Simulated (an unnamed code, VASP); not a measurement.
One calculation of GaN, two programs

```
Ga N
1.0
     3.21692    0.00000    0.00000
    -1.60846    2.78594    0.00000
     0.00000    0.00000   23.80000
Ga N
1 1
Direct
  0.33333 0.66667 0.29412
  0.66667 0.33333 0.29412
```

Alike in both runs: functional revPBE; dispersion D3(BJ); k mesh 12 × 12 × 1; occupations gaussian, width 0.03 eV; no spin polarisation.

The unnamed code relaxed the structure, and its values are those at the end. VASP's run is a single point on that final structure, the one shown.

```csv
,VASP,unnamed code
version,VASP 6.6.1,unnamed code
potentials or method,"VASP PAW PBE potentials, release 64 (Ga_d, N)","scalar-relativistic, plane waves, PAW"
plane-wave cutoff (eV),520,420
valence electrons in the cell,18,18
```

```csv
,VASP,unnamed code,unnamed code less VASP
gap on the k mesh at the Fermi level (eV),2.19,2.18,-0.006
least direct gap on the mesh (eV),2.49,2.47,-0.021
```

VASP's potentials were made for PBE, not for revPBE. The unnamed code's warnings: slab cell height set, structure snapped to symmetry, xc potential rough in thin density.

Time and hardware:

- unnamed code: 9.9 s of wall time on 4 threads of an Intel Xeon 6975P-C (Granite Rapids), started by `dft run input.yaml --threads 4 --pin off --max-ram 10240MiB --backend cpu --events-out ev --progress --plain --runs-dir out`.

Each run was timed once on a host shared with other jobs, which can slow it. The unnamed code's time covers its whole relaxation, of 6 steps. The unnamed code was a development build.
